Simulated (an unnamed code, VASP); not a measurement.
## Two plane-wave programs on BAs

The input INCAR:

```
  PREC = Accurate
  ENCUT = 450
  EDIFF = 1E-7
  ISMEAR = 0
  SIGMA = 0.02
  LREAL = F
  LASPH = T
  NELM = 120
  ALGO = Normal
  ISIF = 2
  LWAVE = F
  LCHARG = F
  GGA = PE
  IBRION = 2
  NSW = 60
  EDIFFG = -0.002
  GGA_COMPAT = F
  NELMIN = 4
```

KPOINTS

```
regular mesh
0
Gamma
  8 8 8
```

File POSCAR:

```
BAs
1.0
    0.0000000000      2.3805122038      2.4161691154
    2.3805122038      0.0000000000      2.4161691154
    2.3805122038      2.3805122038      0.0000000000
B As
1 1
Direct
    0.0000000000      0.0000000000      0.0000000000
    0.2500000000      0.2500000000      0.2500000000
```

Input for the unnamed code:

```yaml
crystal:
  lattice:
    - [0.0, 2.3805122038, 2.4161691154]
    - [2.3805122038, 0.0, 2.4161691154]
    - [2.3805122038, 2.3805122038, 0.0]
  atoms:
    - { symbol: B, position: [0.0, 0.0, 0.0] }
    - { symbol: As, position: [0.25, 0.25, 0.25] }
basis:
  ecutwfc: 420
kpoints:
  mp_grid: { grid: [8, 8, 8] }
hamiltonian:
  xc: pbe
  pseudopotentials: { kind: paw, paw: { folder: soft_1 } }
scf:
  occupations: { method: gaussian, width: 0.02 }
output:
  forces: true
  stress: true
  eigenvalues: true
relax:
  adjacent_minimum: "off"
  f_tol: 0.002
  max_steps: 40
```

Change from the starting cell: strained cell.

Alike in both runs: task relaxation of the atoms; functional PBE; k mesh 8 × 8 × 8; occupations gaussian, width 0.02 eV; no spin polarisation.

```csv
,VASP,unnamed code
version,VASP 6.6.1,unnamed code
potentials or method,"VASP PAW PBE potentials, release 64 (B, As)","scalar-relativistic, plane waves, PAW"
plane-wave cutoff (eV),450,420
valence electrons in the cell,8,18
```

|  | VASP | unnamed code | unnamed code less VASP |
| --- | --- | --- | --- |
| gap on the k mesh at the Fermi level, each at its own relaxed structure (eV) | 1.08 | 1.09 | +0.008 |

VASP's potentials hold 8 valence electrons a cell and the unnamed code's 18, so a difference there can come from the potentials and not from the codes. The unnamed code's warnings: stress scf threshold loose.

Noted on VASP's run: the relaxation stopped at its first step, so nothing moved.

Time and hardware:

- unnamed code: 4.6 s of wall time on 3 threads of an Intel Xeon at 2.6 GHz (Ice Lake), started by `dft run input.yaml --threads 3 --pin off --max-ram 6144MiB --backend cpu --events-out ev --progress --plain --runs-dir out`.

Each time is that of a single run on a host shared with other jobs, which can slow it. The unnamed code's time covers its whole relaxation. The unnamed code was a development build. These times show the scale of the cost.
